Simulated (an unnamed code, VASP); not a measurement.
**AgCl: VASP beside the unnamed code**

```
Ag Cl
1.0
     1.92364   -5.71320    0.00000
     1.92364    5.71320    0.00000
     0.00000    0.00000    3.71186
Ag Cl
2 2
Direct
  0.39656 0.60344 0.75000
  0.60344 0.39656 0.25000
  0.86545 0.13455 0.25000
  0.13455 0.86545 0.75000
```

Alike in both runs: task single point; functional LDA; k mesh 10 × 10 × 10; occupations gaussian, width 0.03 eV; no spin polarisation.

|  | VASP | unnamed code |
| --- | --- | --- |
| version | VASP 6.6.1 | unnamed code |
| potentials or method | VASP PAW LDA potentials, release 64 (Ag, Cl) | scalar-relativistic, plane waves, PAW |
| plane-wave cutoff (eV) | 520 | 420 |
| valence electrons in the cell | 36 | 52 |

VASP gave:

```
gap on the k mesh at the Fermi level (eV)                     : 0.20
least direct gap on the mesh (eV)                             : 1.91
pressure (GPa)                                                : -5.4
traceless stress, the component that is largest in VASP (GPa) : -0.81
rms of the force components (eV/Å)                            : 0.014
```

Task: What did the unnamed code give for the same quantities?

Result: gap on the k mesh at the Fermi level (eV): 0.17; least direct gap on the mesh (eV): 1.88; pressure (GPa): -5.4; traceless stress, the component that is largest in VASP (GPa): -0.80; rms of the force components (eV/Å): 0.016.

LDA's correlation is that of Perdew and Zunger in VASP and of Perdew and Wang (1992) in the unnamed code. Atom by atom the forces differ by 0.002 eV/Å (rms over components). VASP's potentials hold 36 valence electrons a cell and the unnamed code's 52, so a difference there can come from the potentials and not from the codes.
